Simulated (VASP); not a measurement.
# CoH3 (R-3c) in VASP: notebook

The runs below take CoH3 through relaxation of cell and atoms, single point, with PBE.

Program: VASP 6.6.1. These are calculated values, not measurements. Logs are shortened: lines on timing, memory, paths and dates and some standing lists are left out, and cuts for length are marked.

### Step 1. The cell of the first run

Symmetry: R-3c, No. 167, trigonal system. Conventional cell: a = 4.226 Å, b = 4.226 Å, c = 11.229 Å, α = 90.00°, β = 90.00°, γ = 120.00°. Co (site symmetry -3) has 6 H at 1.63 Å within 2.2 Å. Within 2.2 Å of H (site symmetry 2) lie 2 Co at 1.63 Å.

The cell was generated, and may not be a known phase.

### Step 2. Relaxation of cell and atoms, PBE, collinear spin, ferromagnetic start

INCAR

```
  ALGO = Fast
  EDIFF = 1E-6
  EDIFFG = -0.08
  ENCUT = 600
  GGA = PE
  IBRION = 2
  ISIF = 3
  ISMEAR = 0
  ISPIN = 2
  LASPH = True
  LCHARG = False
  LMAXMIX = 4
  LORBIT = 11
  LREAL = False
  LWAVE = False
  MAGMOM = 3 3 0 0 0 0 0 0
  NELM = 150
  NSW = 36
  PREC = Accurate
  SIGMA = 0.15
```

KPOINTS

```
k-points
0
Gamma
  4 4 4
```

POSCAR

```
CoH3
1.0
    2.1127910600      1.2198204900      3.7429343000
   -2.1127910600      1.2198204900      3.7429343000
    0.0000000000     -2.4396409700      3.7429343000
Co H
2 6
Direct
    0.5000000000      0.5000000000      0.5000000000
    0.0000000000      0.0000000000      0.0000000000
    0.3780000200      0.1219999800      0.7500000000
    0.7500000000      0.3780000200      0.1219999800
    0.1219999800      0.7500000000      0.3780000200
    0.6219999800      0.8780000200      0.2500000000
    0.2500000000      0.6219999800      0.8780000200
    0.8780000200      0.2500000000      0.6219999800
```

Potentials or basis: VASP PAW PBE potentials, release 64 (Co, H).

Run with:

```
> cat potpaw_PBE.64/Co/POTCAR potpaw_PBE.64/H/POTCAR > POTCAR
> mpirun -np 1 vasp_std > vasp.out
```

OUTCAR:

```text
EDIFF = 1E-6
   EDIFFG = -0.08
   ENCUT = 600
   GGA = PE
   IBRION = 2
   ISIF = 3
   ISMEAR = 0
   ISPIN = 2
   LASPH = True
   LORBIT = 11
   LREAL = False
   NELM = 150
   NSW = 36
   PREC = Accurate

 ion  position               nearest neighbor table
   1  0.500  0.500  0.500-   4 1.63   7 1.63   5 1.63   8 1.63   3 1.63   6 1.63   2 3.07   2 3.07
                             2 3.07   2 3.07   2 3.07   2 3.07
   2  0.000  0.000  0.000-   5 1.63   8 1.63   7 1.63   4 1.63   3 1.63   6 1.63   1 3.07   1 3.07
                             1 3.07   1 3.07   1 3.07   1 3.07
   3  0.378  0.122  0.750-   1 1.63   2 1.63
   4  0.750  0.378  0.122-   1 1.63   2 1.63
   5  0.122  0.750  0.378-   2 1.63   1 1.63
   6  0.622  0.878  0.250-   1 1.63   2 1.63
   7  0.250  0.622  0.878-   1 1.63   2 1.63
   8  0.878  0.250  0.622-   2 1.63   1 1.63

  LATTYP: Found a trigonal (rhomboedric) cell.
 ALAT       =     4.4678188487
 COS(alpha) =     0.5527483157

  Lattice vectors:

 A1 = (   2.1127910600,   1.2198204900,   3.7429343000)
 A2 = (  -2.1127910600,   1.2198204900,   3.7429343000)
 A3 = (   0.0000000000,  -2.4396409700,   3.7429343000)

Analysis of symmetry for initial positions (statically):
=====================================================================
 Subroutine PRICEL returns:
 Original cell was already a primitive cell.

 Routine SETGRP: Setting up the symmetry group for a
 trigonal (rhombohedral) supercell.

 Subroutine GETGRP returns: Found 12 space group operations
 (whereof  6 operations were pure point group operations)
 out of a pool of 12 trial point group operations.

The static configuration has the point symmetry S_6 .
 The point group associated with its full space group is D_3d.

Analysis of symmetry for dynamics (positions and initial velocities):
=====================================================================
 Subroutine PRICEL returns:
 Original cell was already a primitive cell.

 Routine SETGRP: Setting up the symmetry group for a
 trigonal (rhombohedral) supercell.

 Subroutine GETGRP returns: Found 12 space group operations
 (whereof  6 operations were pure point group operations)
 out of a pool of 12 trial point group operations.

The dynamic configuration has the point symmetry S_6 .
 The point group associated with its full space group is D_3d.

Analysis of structural, dynamic, and magnetic symmetry:
=====================================================================
 Subroutine PRICEL returns:
 Original cell was already a primitive cell.

 Routine SETGRP: Setting up the symmetry group for a
 trigonal (rhombohedral) supercell.

 Subroutine GETGRP returns: Found 12 space group operations
 (whereof  6 operations were pure point group operations)
 out of a pool of 12 trial point group operations.

The overall configuration has the point symmetry S_6 .
 The point group associated with its full space group is D_3d.

 Subroutine INISYM returns: Found 12 space group operations
 (whereof  6 operations are pure point group operations),
 and found     1 'primitive' translations

----------------------------------------------------------------------------------------

                                     Primitive cell

  volume of cell :      57.8783

  direct lattice vectors                    reciprocal lattice vectors
     2.112791060  1.219820490  3.742934300     0.236653784  0.136632126  0.089056688
    -2.112791060  1.219820490  3.742934300    -0.236653784  0.136632126  0.089056688
     0.000000000 -2.439640970  3.742934300     0.000000000 -0.273264252  0.089056689

  length of vectors
     4.467818849  4.467818849  4.467818846     0.287409891  0.287409891  0.287409891

  position of ions in fractional coordinates (direct lattice)
     0.500000000  0.500000000  0.500000000
     0.000000000  0.000000000  0.000000000
     0.378000020  0.121999980  0.750000000
     0.750000000  0.378000020  0.121999980
     0.121999980  0.750000000  0.378000020
     0.621999980  0.878000020  0.250000000
     0.250000000  0.621999980  0.878000020
     0.878000020  0.250000000  0.621999980

  ion indices of the primitive-cell ions
   primitive index   ion index
                 1           1
                 2           2
                 3           3
                 4           4
                 5           5
                 6           6
                 7           7
                 8           8

----------------------------------------------------------------------------------------

 KPOINTS: k-points

Automatic generation of k-mesh.
 Grid dimensions read from file:
 generate k-points for:    4    4    4

 Generating k-lattice:

  Cartesian coordinates                     Fractional coordinates (reciprocal lattice)
     0.059163446  0.034158032  0.022264172     0.250000000  0.000000000 -0.000000000
    -0.059163446  0.034158032  0.022264172     0.000000000  0.250000000 -0.000000000
     0.000000000 -0.068316063  0.022264172    -0.000000000 -0.000000000  0.250000000

  Length of vectors
     0.071852473  0.071852473  0.071852473

  Shift w.r.t. Gamma in fractional coordinates (k-lattice)
     0.000000000  0.000000000  0.000000000

 Subroutine IBZKPT returns following result:
 ===========================================

 Found     13 irreducible k-points:

 Following reciprocal coordinates:
            Coordinates               Weight
  0.000000  0.000000  0.000000      1.000000
  0.250000  0.000000  0.000000      6.000000
  0.500000  0.000000  0.000000      3.000000
  0.250000  0.250000  0.000000      6.000000
  0.500000  0.250000 -0.000000     12.000000
 -0.250000  0.250000  0.000000      6.000000
  0.500000  0.500000  0.000000      3.000000
  0.250000  0.250000  0.250000      2.000000
  0.500000  0.250000  0.250000      6.000000
 -0.250000  0.250000  0.250000      6.000000
  0.500000  0.500000  0.250000      6.000000
 -0.250000  0.500000  0.250000      6.000000
  0.500000  0.500000  0.500000      1.000000
   k-points           NKPTS =     13   k-points in BZ     NKDIM =     13   number of bands    NBANDS=     20
   number of dos      NEDOS =    301   number of ions     NIONS =      8
   total plane-waves  NPLWV =  46656
   dimension x,y,z NGX =    36 NGY =   36 NGZ =   36
   dimension x,y,z NGXF=    72 NGYF=   72 NGZF=   72
   ions per type =               2   6
   NGX,Y,Z   is equivalent  to a cutoff of  13.40, 13.40, 13.40 a.u.
   NGXF,Y,Z  is equivalent  to a cutoff of  26.79, 26.79, 26.79 a.u.
 SYSTEM =  unknown system
   PREC   = accura    normal or accurate (medium, high low for compatibility)
   ISTART =      0    job   : 0-new  1-cont  2-samecut
   ICHARG =      2    charge: 1-file 2-atom 10-const
   ISPIN  =      2    spin polarized calculation?
   LNONCOLLINEAR =      F non collinear calculations
   LSORBIT =      F    spin-orbit coupling
   LASPH  =      T    aspherical Exc in radial PAW
   ENCUT  =  600.0 eV  44.10 Ry    6.64 a.u.   8.92  8.92  8.92*2*pi/ulx,y,z
   NELM   =    150;   NELMIN=  2; NELMDL= -5     # of ELM steps
   EDIFF  = 0.1E-05   stopping-criterion for ELM
   LREAL  =      F    real-space projection
   EDIFFG = -.8E-01   stopping-criterion for IOM
   NSW    =     36    number of steps for IOM
   IBRION =      2    ionic relax: 0-MD 1-quasi-New 2-CG
   NFREE  =      1    steps in history (QN), initial steepest desc. (CG)
   ISIF   =      3    stress and relaxation
   ISYM   =      2    0-nonsym 1-usesym 2-fastsym
   POTIM  = 0.5000    time-step for ionic-motion
   TEBEG  =    0.0;   TEEND  =   0.0 temperature during run
   PSTRESS=    0.0 pullay stress
   NELECT =      24.0000    total number of electrons
   NUPDOWN=      -1.0000    fix difference up-down
   EMIN   =  10.00;   EMAX   =-10.00  energy-range for DOS
   EFERMI =   0.00;   METHOD = LEGACY
   ISMEAR =     0;   SIGMA  =   0.15  broadening in eV -4-tet -1-fermi 0-gaus
   EFERMI_NEDOS =   21; number of points for ismear=-14 and -15
   IALGO  =     68    algorithm
   IMIX   =      4    mixing-type and parameters
     AMIX     =   0.40;   BMIX     =  1.00
     AMIX_MAG =   1.60;   BMIX_MAG =  1.00
  volume/ion in A,a.u.               =       7.23        48.82
  Fermi-wavevector in a.u.,A,eV,Ry     =   1.220787  2.306953 20.277051  1.490321
  Thomas-Fermi vector in A             =   2.355992
   LORBIT       =     11    0 simple, 1 ext, 2 COOP (PROOUT), +10 PAW based schemes
   GGA     = PE    functional components
   LHFCALC =     F    Hartree Fock is set to
   AEXX    =    0.0000 exact exchange contribution
   IVDW    =     0    specifies the selected vdW correction
   LEPSILON=     F    determine dielectric tensor
   LRPA    =     F    only Hartree local field effects (RPA)
 conjugate gradient relaxation of ions
 spin polarized calculation
 RMM-DIIS sequential band-by-band and
 Gauss-broadening in eV      SIGMA  =   0.15
  energy-cutoff  :      600.00
  volume of cell :       57.88
 maximum number of plane-waves:      1971
   NGX = 17   NGY = 17   NGZ = 17

--------------------------------------- Ionic step        1  -------------------------------------------

 number of electron      23.9999996 magnetization       0.2925689

 Free energy of the ion-electron system (eV)
  ---------------------------------------------------
  ext. energy  EPLUGINS =         0.00000000
  ---------------------------------------------------
  free energy    TOTEN  =       -31.42834621 eV

  energy without entropy =      -31.39409401  energy(sigma->0) =      -31.41122011

 E-fermi :   1.5120     XC(G=0):  -9.9882

 val. band max:        1.5069475070   @ k =   0.0000   0.0000   0.0000
 cond. band min:       1.6753864150   @ k =   0.5000   0.5000   0.0000
 fundamental gap:      0.1684389080
 Fermi energy:         1.5119698609

 spin component 1

 k-point     1 :       0.0000    0.0000    0.0000
  band No.  band energies     occupation
      1      -6.7892      1.00000
      2      -2.5652      1.00000
      3      -2.5652      1.00000
      4       0.2195      1.00000
      5       0.2299      1.00000
      6       0.2299      1.00000
[... 931 lines left out ...]
--------------------------------------- Ionic step        9  -------------------------------------------

 number of electron      23.9999995 magnetization       0.0000004

 number of electron      23.9999995 magnetization      -0.0000003

 Free energy of the ion-electron system (eV)
  ---------------------------------------------------
  ext. energy  EPLUGINS =         0.00000000
  ---------------------------------------------------
  free energy    TOTEN  =       -31.98277272 eV

  energy without entropy =      -31.96688956  energy(sigma->0) =      -31.97483114

 E-fermi :   4.0600     XC(G=0): -11.3196

 val. band max:        3.9442571116   @ k =   0.0000   0.0000   0.0000
 cond. band min:       4.1448610598   @ k =   0.5000   0.5000   0.0000
 fundamental gap:      0.2006039481
 Fermi energy:         4.0599903909

 spin component 1

 k-point     1 :       0.0000    0.0000    0.0000
  band No.  band energies     occupation
      1      -6.3189      1.00000
      2      -1.0758      1.00000
      3      -1.0758      1.00000
      4       2.0491      1.00000
      5       2.0491      1.00000
      6       2.3521      1.00000
[... 625 lines left out ...]
  FREE ENERGIE OF THE ION-ELECTRON SYSTEM (eV)
  ---------------------------------------------------
  free  energy   TOTEN  =       -31.9827727173 eV

  energy  without entropy=      -31.9668895586  energy(sigma->0) =      -31.97483114

 reached required accuracy - stopping structural energy minimisation

 total charge

# of ion       s       p       d       tot
------------------------------------------
    1        0.456   0.627   7.422   8.506
    2        0.456   0.627   7.422   8.506
    3        0.539   0.023   0.000   0.562
    4        0.539   0.023   0.000   0.562
    5        0.539   0.023   0.000   0.562
    6        0.539   0.023   0.000   0.562
    7        0.539   0.023   0.000   0.562
    8        0.539   0.023   0.000   0.562
--------------------------------------------------
tot          4.144   1.395  14.845  20.384

 magnetization (x)

# of ion       s       p       d       tot
------------------------------------------
    1       -0.000   0.000   0.000   0.000
    2       -0.000   0.000   0.000   0.000
    3       -0.000   0.000   0.000  -0.000
    4       -0.000   0.000   0.000  -0.000
    5       -0.000   0.000   0.000  -0.000
    6       -0.000   0.000   0.000  -0.000
    7       -0.000   0.000   0.000  -0.000
    8       -0.000   0.000   0.000  -0.000
--------------------------------------------------
tot         -0.000   0.000   0.000   0.000
```

Run time: 7.6 min. Hardware: 1 thread of Oxide Virtual Turin-like, shared host; peak memory 0.23 GiB.

Results:

* Free energy: -31.9828 eV
* Relaxed volume: 5.63 Å³/atom
* Relaxed cell: a = 3.924 Å, b = 3.924 Å, c = 3.924 Å, α = 62.40°, β = 62.40°, γ = 62.40°
* Space group after relaxing (to 0.1 Å): R-3c (No. 167)
* Energy gained by relaxing: 69.3 meV/atom
* Ionic steps: 9
* Pressure after relaxing: -0.6 GPa
* Largest force after relaxing: 0.025 eV/Å
* Band gap on the k mesh: zero (filled and empty bands overlap)
* Net moment: 0.00 μB per cell
* Valence electrons inside the program's atomic spheres: Co 8.51; H 0.56

Forces in eV/Å, atoms in the order of the input:
```
Co   0.000  0.000  0.000
Co   0.000  0.000  0.000
H    0.025  0.000  0.000
H   -0.012  0.021  0.000
H   -0.012 -0.021  0.000
H   -0.025  0.000  0.000
H    0.012 -0.021  0.000
H    0.012  0.021  0.000
```

Step by step:
```
step  energy change (eV)  largest force (eV/Å)  pressure (GPa)  volume (Å³)
   1              0.0000                0.0850          -11.60        57.88
   2             -0.2399                0.1356           -5.56        53.60
   3             -0.2893                0.2904           -0.54        51.09
   4             -0.2895                0.3049            0.27        50.87
   5             -0.3251                0.2977           -0.03        50.41
   6             -0.4194                0.2612           -0.35        49.04
   7             -0.5394                0.1226           -0.54        46.28
   8             -0.4008                0.3876           -0.43        40.78
   9             -0.5544                0.0246           -0.63        45.01
```

Final structure:
```
Co H
1.0
     2.03272    1.17359    3.14448
    -2.03272    1.17359    3.14448
     0.00000   -2.34718    3.14448
Co H
2 6
Direct
  0.50000 0.50000 0.50000
  0.00000 0.00000 0.00000
  0.42693 0.07307 0.75000
  0.75000 0.42693 0.07307
  0.07307 0.75000 0.42693
  0.57307 0.92693 0.25000
  0.25000 0.57307 0.92693
  0.92693 0.25000 0.57307
```

Levels at points of the mesh, in eV from the Fermi level:
Spin up:
| k point | band 9 | band 10 | band 11 | band 12 | band 13 | band 14 | band 15 | band 16 |
| --- | --- | --- | --- | --- | --- | --- | --- | --- |
| (0.00, 0.00, 0.00) | -0.51 | -0.51 | -0.12 | 0.11 | 0.11 | 0.83 | 5.95 | 5.95 |
| (0.50, 0.00, 0.00) | -0.98 | -0.98 | -0.71 | -0.71 | 2.99 | 2.99 | 4.05 | 4.05 |
| (0.50, 0.50, 0.00) | -0.99 | -0.88 | -0.67 | -0.28 | 0.08 | 0.63 | 2.90 | 4.84 |
| (0.50, 0.50, 0.50) | -0.97 | -0.97 | -0.50 | -0.50 | 3.00 | 3.00 | 3.00 | 3.00 |
Spin down:
| k point | band 10 | band 11 | band 12 | band 13 | band 14 | band 15 |
| --- | --- | --- | --- | --- | --- | --- |
| (0.00, 0.00, 0.00) | -0.51 | -0.12 | 0.11 | 0.11 | 0.83 | 5.95 |
| (0.50, 0.00, 0.00) | -0.98 | -0.71 | -0.71 | 2.99 | 2.99 | 4.05 |
| (0.50, 0.50, 0.00) | -0.88 | -0.67 | -0.28 | 0.08 | 0.63 | 2.90 |
| (0.50, 0.50, 0.50) | -0.97 | -0.50 | -0.50 | 3.00 | 3.00 | 3.00 |

Caveat: the k points lie up to 0.48 Å⁻¹ apart in the final cell; the volume moved by over 15 % at a fixed basis, so the end points are rough; the moments typed at the start vanished in this run.

### Step 3. Single point, PBE

This run uses another cell than the first one, of 5.54 Å³/atom.

INCAR

```
PREC     = Accurate       # precision mode
ENCUT    = 520            # plane-wave cutoff, eV
EDIFF    = 1E-7           # SCF threshold, eV
ISMEAR   = 0              # smearing method
SIGMA    = 0.01           # smearing width, eV
LREAL    = False          # projectors in reciprocal space
LASPH    = True           # aspherical terms in the spheres
NELM     = 80             # most SCF steps
ALGO     = Normal         # electronic algorithm
ISIF     = 2              # what is computed and relaxed
LWAVE    = False          # write WAVECAR
LCHARG   = False          # write CHGCAR
GGA      = PE             # functional
NBANDS   = 22             # bands
```

KPOINTS

```
Automatic mesh
0
Gamma
  12 12 12
```

POSCAR

```
CoH3
1.0
    1.9570523116      1.1299046789      3.3404991509
   -1.9570523116      1.1299046789      3.3404991509
    0.0000000000     -2.2598093578      3.3404991509
Co H
2 6
Direct
    0.0000000000      0.0000000000      0.0000000000
    0.5000000000      0.5000000000      0.5000000000
    0.9367834927      0.5632165073      0.2500000000
    0.2500000000      0.9367834927      0.5632165073
    0.5632165073      0.2500000000      0.9367834927
    0.0632165073      0.4367834927      0.7500000000
    0.7500000000      0.0632165073      0.4367834927
    0.4367834927      0.7500000000      0.0632165073
```

Potentials or basis: VASP PAW PBE potentials, release 64 (Co, H).

Run with:

```
> cat potpaw_PBE.64/Co/POTCAR potpaw_PBE.64/H/POTCAR > POTCAR
> mpirun -np 1 vasp_std > vasp.out
```

It took 4.3 min on 1 thread of Oxide Virtual Turin-like, shared host; peak memory 0.25 GiB.

The run converged. Its results:

* Free energy: -32.0031 eV
* Pressure: -0.3 GPa
* Largest force: 0.008 eV/Å
* Band gap on the k mesh: 0.03 eV (least direct gap 0.06 eV)

Forces in eV/Å, atoms in the order of the input:
```
Co   0.000  0.000  0.000
Co   0.000  0.000  0.000
H    0.008  0.000  0.000
H   -0.004  0.007  0.000
H   -0.004 -0.007  0.000
H   -0.008  0.000  0.000
H    0.004 -0.007  0.000
H    0.004  0.007  0.000
```

Stress tensor (GPa, compression positive):
```
-0.26  0.00  0.00
 0.00 -0.26  0.00
 0.00  0.00 -0.45
```

Levels at points of the mesh, in eV from the valence-band top:
```csv
k point,band 9,band 10,band 11,band 12,band 13,band 14,band 15,band 16
"(0.00, 0.00, 0.00)",-0.59,-0.20,0.00,0.00,0.06,0.06,6.15,6.15
"(0.50, 0.00, 0.00)",-0.98,-0.98,-0.85,-0.85,2.95,2.95,3.54,3.54
"(0.50, 0.50, 0.00)",-1.04,-0.95,-0.81,-0.37,0.03,0.58,2.79,4.86
"(0.50, 0.50, 0.50)",-1.10,-1.10,-0.73,-0.73,3.34,3.34,3.34,3.34
```

A k mesh can miss the band edges. Spin polarisation is off, so any magnetic state and its effect on volume and gap are missing.

The gap in the log of VASP goes by the Fermi energy; the results here count the filled bands.